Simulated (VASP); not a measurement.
A run of VASP 6.6.1:

INCAR

```
SYSTEM = Al2O5
ALGO = Normal
EDIFF = 1E-6
ENCUT = 600
GGA = PE
GGA_COMPAT = .False.
ISIF = 2
ISMEAR = 0
LASPH = .True.
LCHARG = .False.
LREAL = .False.
LWAVE = .False.
NBANDS = 27
NELM = 120
PREC = Accurate
SIGMA = 0.2
```

File KPOINTS:

```
k-points
0
Gamma
  4 4 4
  0 0 0
```

POSCAR

```
Al2O5
1.0
   -2.6239746677      2.6239746677      2.6268266950
    2.6239746677     -2.6239746677      2.6268266950
    2.6239746677      2.6239746677     -2.6268266950
Al O
2 5
Direct
    0.2500000000      0.7500000000      0.5000000000
    0.7500000000      0.2500000000      0.5000000000
    0.6799293630      0.1609991964      0.8409285594
    0.3200706370      0.8390008036      0.1590714406
    0.8390008036      0.6799293630      0.5189301666
    0.1609991964      0.3200706370      0.4810698334
    0.0000000000      0.0000000000      0.0000000000
```

Potentials or basis: VASP PAW PBE potentials, release 64 (Al, O).

Command:

```sh
$ cat potpaw_PBE.64/Al/POTCAR potpaw_PBE.64/O/POTCAR > POTCAR
$ mpirun -np 1 vasp_std > vasp.out
```

Hardware: 1 thread of Intel Xeon 8481C, with other jobs on the host.

**Question.** How long does it take, and how much memory?

**Answer.** It took 33 s on 1 thread of Intel Xeon 8481C (shared host), peak memory 0.2 GiB. Counts: scf iterations 14, k points 14.
